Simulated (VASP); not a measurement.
Set up this calculation in VASP 6.6.1, as the native input.

```yaml
Task: single point
Functional: PBEsol
Potentials_or_basis: VASP PAW PBE potentials, release 64 (Pt, O, S)
Cutoff: 520 eV
k_mesh: 12 × 12 × 1
Occupations: fermi-dirac, width 0.02 eV
Spin: no spin polarisation
Dipole_correction: yes
Further_INCAR_settings: ALGO = Normal; EDIFF = 1e-06; NBANDS = 18
```

The structure of PtSO lies in POSCAR:

```
PtSO
1.0
    3.3415775809      0.0000000000      0.0000000000
   -1.6707887904      2.8938910738      0.0000000000
    0.0000000000      0.0000000000     29.1078253048
Pt O S
1 1 1
Direct
    0.0000000000      0.0000000000      0.3117617360
    0.3333333333      0.6666666667      0.3446951218
    0.6666666667      0.3333333333      0.2711287560
```

One way to write it, as run:

INCAR

```
SYSTEM = PtSO
PREC = Accurate
ENCUT = 520
EDIFF = 1E-6
ISMEAR = -1
SIGMA = 0.02
LREAL = .FALSE.
LASPH = .TRUE.
NELM = 100
ALGO = Normal
ISIF = 2
LWAVE = .FALSE.
LCHARG = .FALSE.
LDIPOL = .TRUE.
IDIPOL = 3
DIPOL = 0.5 0.5 0.309
GGA = PS
NBANDS = 18
```

KPOINTS

```
Automatic mesh
0
G
  12 12 1
  0 0 0
```

Potentials or basis: VASP PAW PBE potentials, release 64 (Pt, O, S).

Launch:

```bash
$ cat potpaw_PBE.64/Pt/POTCAR potpaw_PBE.64/O/POTCAR potpaw_PBE.64/S/POTCAR > POTCAR
$ mpirun -np 1 vasp_std > vasp.out
```

It gave:

| Quantity | Value |
| --- | --- |
| Largest force | 0.016 eV/Å |
| Band gap on the k mesh | 1.29 eV (least direct gap 1.65 eV) |

Caveat: the PAW data sets were made with another functional, which shifts forces and pressure a little; spin-orbit coupling is left out, which moves the levels of the heavy elements.

It took 100 s on 1 thread of AMD EPYC 9R45 96-Core Processor (Zen 5), on a shared host, peak memory 0.45 GiB.
